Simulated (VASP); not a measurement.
# PbO (Fm-3m) in VASP: single point with HSE06

Aim: the single point of PbO with HSE06.

Everything below comes from runs of VASP 6.6.1. Logs are shortened: lines on timing, memory, paths and dates and some standing lists are left out, and cuts for length are marked.

### Step 1. The cell of the first run

It takes space group Fm-3m (No. 225, cubic). The conventional cell has a = 5.196 Å, b = 5.196 Å, c = 5.196 Å, α = 90.00°, β = 90.00°, γ = 90.00°. Within 3.4 Å of Pb (site symmetry m-3m) lie 6 O at 2.60 Å. O (site symmetry m-3m) has 6 Pb at 2.60 Å within 3.4 Å.

### Step 2. Single point, HSE06 (strain -0.3%)

Input file POSCAR:

```
PbO
1.0
    0.0000000000      2.5981766409      2.5981766409
    2.5981766409      0.0000000000      2.5981766409
    2.5981766409      2.5981766409      0.0000000000
Pb O
1 1
Direct
    0.0000000000      0.0000000000      0.0000000000
    0.5000000000      0.5000000000      0.5000000000
```

Input file INCAR.step1:

```
SYSTEM = PbO
PREC     = Accurate       ! precision mode
ENCUT    = 520            ! plane-wave cutoff, eV
EDIFF    = 1E-5           ! SCF threshold, eV
ISMEAR   = -1             ! smearing method
SIGMA    = 0.02           ! smearing width, eV
LREAL    = .False.        ! projectors in reciprocal space
LASPH    = .True.         ! aspherical terms in the spheres
NELM     = 120            ! most SCF steps
ALGO     = Normal         ! electronic algorithm
ISIF     = 2              ! what is computed and relaxed
LWAVE    = .True.         ! write WAVECAR
NBANDS   = 17             ! bands
GGA      = PE             ! functional
GGA_COMPAT= .False.
```

Input file INCAR.step2:

```
SYSTEM = PbO
PREC     = Accurate       ! precision mode
ENCUT    = 520            ! plane-wave cutoff, eV
EDIFF    = 1E-6           ! SCF threshold, eV
ISMEAR   = -1             ! smearing method
SIGMA    = 0.02           ! smearing width, eV
LREAL    = .False.        ! projectors in reciprocal space
LASPH    = .True.         ! aspherical terms in the spheres
NELM     = 120            ! most SCF steps
ALGO     = Normal         ! electronic algorithm
ISIF     = 2              ! what is computed and relaxed
LWAVE    = .False.        ! write WAVECAR
LCHARG   = .True.         ! write CHGCAR
GGA      = PE             ! functional
LHFCALC  = .True.         ! exact exchange
HFSCREEN = 0.2079         ! screening, 1/A
PRECFOCK = Normal       
LELF     = .True.         ! ELF
LVHAR    = .True.       
NBANDS   = 17             ! bands
ISTART   = 1            
GGA_COMPAT= .False.
```

Input file KPOINTS:

```
Automatic mesh
0
Gamma
  6 6 6
  0 0 0
```

Potentials or basis: VASP PAW PBE potentials, release 64 (Pb_d, O).

Command:

```bash
> cat potpaw_PBE.64/Pb_d/POTCAR potpaw_PBE.64/O/POTCAR > POTCAR
> cp INCAR.step1 INCAR
> mpirun -np 1 vasp_std > vasp.out
> cp INCAR.step2 INCAR
> mpirun -np 1 vasp_std > vasp.out
```

OUTCAR:

```text
SYSTEM = PbO
   PREC = Accurate
   ENCUT = 520
   EDIFF = 1E-6
   ISMEAR = -1
   LREAL = .False.
   LASPH = .True.
   NELM = 120
   ISIF = 2
   GGA = PE
   LHFCALC = .True.
   HFSCREEN = 0.2079
   PRECFOCK = Normal
   ISTART = 1

 ion  position               nearest neighbor table
   1  0.000  0.000  0.000-   2 2.60   2 2.60   2 2.60   2 2.60   2 2.60   2 2.60
   2  0.500  0.500  0.500-   1 2.60   1 2.60   1 2.60   1 2.60   1 2.60   1 2.60

  LATTYP: Found a face centered cubic cell.
 ALAT       =     5.1963532818

  Lattice vectors:

 A1 = (   0.0000000000,   2.5981766409,   2.5981766409)
 A2 = (   2.5981766409,   0.0000000000,   2.5981766409)
 A3 = (   2.5981766409,   2.5981766409,   0.0000000000)

Analysis of symmetry for initial positions (statically):
=====================================================================
 Subroutine PRICEL returns:
 Original cell was already a primitive cell.

 Routine SETGRP: Setting up the symmetry group for a
 face centered cubic supercell.

 Subroutine GETGRP returns: Found 48 space group operations
 (whereof 48 operations were pure point group operations)
 out of a pool of 48 trial point group operations.

The static configuration has the point symmetry O_h .

Analysis of symmetry for dynamics (positions and initial velocities):
=====================================================================
 Subroutine PRICEL returns:
 Original cell was already a primitive cell.

 Routine SETGRP: Setting up the symmetry group for a
 face centered cubic supercell.

 Subroutine GETGRP returns: Found 48 space group operations
 (whereof 48 operations were pure point group operations)
 out of a pool of 48 trial point group operations.

The dynamic configuration has the point symmetry O_h .

 Subroutine INISYM returns: Found 48 space group operations
 (whereof 48 operations are pure point group operations),
 and found     1 'primitive' translations

----------------------------------------------------------------------------------------

                                     Primitive cell

  volume of cell :      35.0781

  direct lattice vectors                    reciprocal lattice vectors
     0.000000000  2.598176641  2.598176641    -0.192442651  0.192442651  0.192442651
     2.598176641  0.000000000  2.598176641     0.192442651 -0.192442651  0.192442651
     2.598176641  2.598176641  0.000000000     0.192442651  0.192442651 -0.192442651

  length of vectors
     3.674376643  3.674376643  3.674376643     0.333320449  0.333320449  0.333320449

  position of ions in fractional coordinates (direct lattice)
     0.000000000  0.000000000  0.000000000
     0.500000000  0.500000000  0.500000000

  ion indices of the primitive-cell ions
   primitive index   ion index
                 1           1
                 2           2

----------------------------------------------------------------------------------------

 KPOINTS: Automatic mesh

Automatic generation of k-mesh.
 Grid dimensions read from file:
 generate k-points for:    6    6    6

 Generating k-lattice:

  Cartesian coordinates                     Fractional coordinates (reciprocal lattice)
    -0.032073775  0.032073775  0.032073775     0.166666667  0.000000000  0.000000000
     0.032073775 -0.032073775  0.032073775     0.000000000  0.166666667  0.000000000
     0.032073775  0.032073775 -0.032073775     0.000000000  0.000000000  0.166666667

  Length of vectors
     0.055553408  0.055553408  0.055553408

  Shift w.r.t. Gamma in fractional coordinates (k-lattice)
     0.000000000  0.000000000  0.000000000

 Subroutine IBZKPT returns following result:
 ===========================================

 Found     16 irreducible k-points:

 Following reciprocal coordinates:
            Coordinates               Weight
  0.000000  0.000000  0.000000      1.000000
  0.166667  0.000000  0.000000      8.000000
  0.333333  0.000000  0.000000      8.000000
  0.500000  0.000000  0.000000      4.000000
  0.166667  0.166667  0.000000      6.000000
  0.333333  0.166667  0.000000     24.000000
[... 8 lines left out ...]
 -0.333333  0.333333  0.166667     24.000000
 -0.333333  0.500000  0.166667     12.000000
   k-points           NKPTS =     16   k-points in BZ     NKDIM =    216   number of bands    NBANDS=     17
   number of dos      NEDOS =    301   number of ions     NIONS =      2
   total plane-waves  NPLWV =  21952
   dimension x,y,z NGX =    28 NGY =   28 NGZ =   28
   dimension x,y,z NGXF=    56 NGYF=   56 NGZF=   56
   ions per type =               1   1
   NGX,Y,Z   is equivalent  to a cutoff of  12.67, 12.67, 12.67 a.u.
   NGXF,Y,Z  is equivalent  to a cutoff of  25.34, 25.34, 25.34 a.u.
 SYSTEM =  PbO
   PREC   = accura    normal or accurate (medium, high low for compatibility)
   ISTART =      1    job   : 0-new  1-cont  2-samecut
   ICHARG =      0    charge: 1-file 2-atom 10-const
   ISPIN  =      1    spin polarized calculation?
   LNONCOLLINEAR =      F non collinear calculations
   LSORBIT =      F    spin-orbit coupling
   LASPH  =      T    aspherical Exc in radial PAW
   ENCUT  =  520.0 eV  38.22 Ry    6.18 a.u.   6.83  6.83  6.83*2*pi/ulx,y,z
   NELM   =    120;   NELMIN=  2; NELMDL=  0     # of ELM steps
   EDIFF  = 0.1E-05   stopping-criterion for ELM
   LREAL  =      F    real-space projection
   EDIFFG = 0.1E-04   stopping-criterion for IOM
   NSW    =      0    number of steps for IOM
   IBRION =     -1    ionic relax: 0-MD 1-quasi-New 2-CG
   NFREE  =      0    steps in history (QN), initial steepest desc. (CG)
   ISIF   =      2    stress and relaxation
   ISYM   =      3    0-nonsym 1-usesym 2-fastsym
   POTIM  = 0.5000    time-step for ionic-motion
   TEBEG  =    0.0;   TEEND  =   0.0 temperature during run
   PSTRESS=    0.0 pullay stress
   NELECT =      20.0000    total number of electrons
   NUPDOWN=      -1.0000    fix difference up-down
   EMIN   =  10.00;   EMAX   =-10.00  energy-range for DOS
   EFERMI =   0.00;   METHOD = LEGACY
   ISMEAR =    -1;   SIGMA  =   0.02  broadening in eV -4-tet -1-fermi 0-gaus
   EFERMI_NEDOS =   21; number of points for ismear=-14 and -15
   IALGO  =     38    algorithm
   IMIX   =      1    mixing-type and parameters
     AMIX     =   0.40;   BMIX     =  1.00
     AMIX_MAG =   1.60;   BMIX_MAG =  1.00
  volume/ion in A,a.u.               =      17.54       118.36
  Fermi-wavevector in a.u.,A,eV,Ry     =   1.357499  2.565301 25.072861  1.842803
  Thomas-Fermi vector in A             =   2.484412
   LORBIT       =      0    0 simple, 1 ext, 2 COOP (PROOUT), +10 PAW based schemes
   GGA     = PE    functional components
   LHFCALC =     T    Hartree Fock is set to
   PRECFOCK=normal    Normal, Fast or Accurate (Low or Medium for compatibility)
   ENCUT4O =  -1.0   cutoff for four orbital integrals eV
   NKREDX  =     1    reduce k-point grid by
   NKREDY  =     1    reduce k-point grid by
   NKREDZ  =     1    reduce k-point grid by
   AEXX    =    0.2500 exact exchange contribution
   HFSCREEN=    0.2079 screening length (either q_TF or 0.3 A-1)
   HFSCREENC=   0.2079 screening length for correlation (either q_TF or 0.3 A-1)
   ENCUTFOCK=  -1.0 apply spherical cutoff to Coloumb kernel
   IVDW    =     0    specifies the selected vdW correction
   LEPSILON=     F    determine dielectric tensor
   LRPA    =     F    only Hartree local field effects (RPA)
 non-spin polarized calculation
  energy-cutoff  :      520.00
  volume of cell :       35.08
 maximum number of plane-waves:       960
  NGX = 24; NGY = 24; NGZ = 24

 number of electron      19.9999999 magnetization

 Free energy of the ion-electron system (eV)
  ---------------------------------------------------
  ext. energy  EPLUGINS =         0.00000000
  ---------------------------------------------------
  free energy    TOTEN  =       -12.67415986 eV

  energy without entropy =      -12.67393211  energy(sigma->0) =      -12.67404598

 E-fermi :   6.7381     XC(G=0):  -8.8286

 val. band max:        6.6721662768   @ k =   0.5000   0.0000   0.0000
 cond. band min:       6.8041217094   @ k =   0.5000   0.0000   0.0000
 fundamental gap:      0.1319554327
 Fermi energy:         6.7381439936

 k-point     1 :       0.0000    0.0000    0.0000
  band No.  band energies     occupation
      1     -13.6053      2.00000
      2     -11.7411      2.00000
      3     -11.7411      2.00000
      4     -11.7411      2.00000
      5     -11.6287      2.00000
      6     -11.6286      2.00000
[... 9 lines left out ...]
     16      18.7478      0.00000
     17      18.7478      0.00000

 k-point     2 :       0.1667    0.0000    0.0000
  band No.  band energies     occupation
      1     -13.4500      2.00000
      2     -11.7425      2.00000
      3     -11.7232      2.00000
      4     -11.7232      2.00000
      5     -11.6367      2.00000
      6     -11.6367      2.00000
[... 9 lines left out ...]
     16      19.6520      0.00000
     17      21.5726      0.00000

 k-point     3 :       0.3333    0.0000    0.0000
  band No.  band energies     occupation
      1     -13.1169      2.00000
      2     -11.7516      2.00000
      3     -11.7438      2.00000
      4     -11.7437      2.00000
      5     -11.5954      2.00000
      6     -11.5954      2.00000
[... 9 lines left out ...]
     16      21.2856      0.00000
     17      22.6126      0.00000

 k-point     4 :       0.5000    0.0000    0.0000
  band No.  band energies     occupation
      1     -12.9354      2.00000
      2     -11.7662      2.00000
      3     -11.7662      2.00000
      4     -11.7620      2.00000
      5     -11.5618      2.00000
      6     -11.5618      2.00000
[... 9 lines left out ...]
     16      22.7990      0.00000
     17      22.7990      0.00000
[... 183 lines left out ...]
      1     -13.3592      2.00000
      2     -11.7574      2.00000
      3     -11.6801      2.00000
      4     -11.6036      2.00000
      5     -11.5942      2.00000
      6     -11.1678      2.00000
[... 9 lines left out ...]
     16      23.3706      0.00000
     17      23.7391      0.00000

 k-point    15 :      -0.3333    0.3333    0.1667
  band No.  band energies     occupation
      1     -13.3756      2.00000
      2     -11.7191      2.00000
      3     -11.6880      2.00000
      4     -11.6460      2.00000
      5     -11.5593      2.00000
      6     -11.0018      2.00000
[... 9 lines left out ...]
     16      23.7193      0.00000
     17      25.0111      0.00000

 k-point    16 :      -0.3333    0.5000    0.1667
  band No.  band energies     occupation
      1     -13.5241      2.00000
      2     -11.7724      2.00000
      3     -11.6205      2.00000
      4     -11.6067      2.00000
      5     -11.5372      2.00000
      6     -10.7785      2.00000
[... 9 lines left out ...]
     16      23.4459      0.00000
     17      25.9850      0.00000

------------------------ aborting loop because EDIFF is reached ----------------------------------------

  FORCE on cell =-STRESS in cart. coord.  units (eV):
  Direction    XX          YY          ZZ          XY          YZ          ZX
  --------------------------------------------------------------------------------------
  -------------------------------------------------------------------------------------
  Total        0.1396422      0.1396422      0.1396422     -0.0000000      0.0000000      0.0000000
  in kB        6.3780966      6.3780966      6.3780966     -0.0000000      0.0000000      0.0000000
  external PRESSURE =       6.3780966 kB  Pullay stress =       0.0000000 kB

 VOLUME and BASIS-vectors are now :
 -----------------------------------------------------------------------------
  energy-cutoff  :      520.00
  volume of cell :       35.08
      direct lattice vectors                 reciprocal lattice vectors
     0.000000000  2.598176641  2.598176641    -0.192442651  0.192442651  0.192442651
     2.598176641  0.000000000  2.598176641     0.192442651 -0.192442651  0.192442651
     2.598176641  2.598176641  0.000000000     0.192442651  0.192442651 -0.192442651

 POSITION                                       TOTAL-FORCE (eV/Angst)
 -----------------------------------------------------------------------------------
      0.00000      0.00000      0.00000        -0.000000     -0.000000     -0.000000
      2.59818      2.59818      2.59818         0.000000      0.000000      0.000000
 -----------------------------------------------------------------------------------
    total drift:                                0.000000      0.000001      0.000000

  FREE ENERGIE OF THE ION-ELECTRON SYSTEM (eV)
  ---------------------------------------------------
  free  energy   TOTEN  =       -12.6741598552 eV

  energy  without entropy=      -12.6739321065  energy(sigma->0) =      -12.67404598
```

Wall time 1.6 h (1 thread of Intel Xeon 8259CL, shared host); peak memory 0.29 GiB.

What came out:

- Free energy: -12.6742 eV
- Pressure: 0.6 GPa
- Band gap on the k mesh: 0.13 eV

Caveat: the cell differs from its parent crystal (strain -0.3%); the structure was generated, so it needn't be the stable form of PbO; the PAW data sets were made with another functional, which shifts forces and pressure a little; spin-orbit coupling is left out, which moves the levels of the heavy elements.
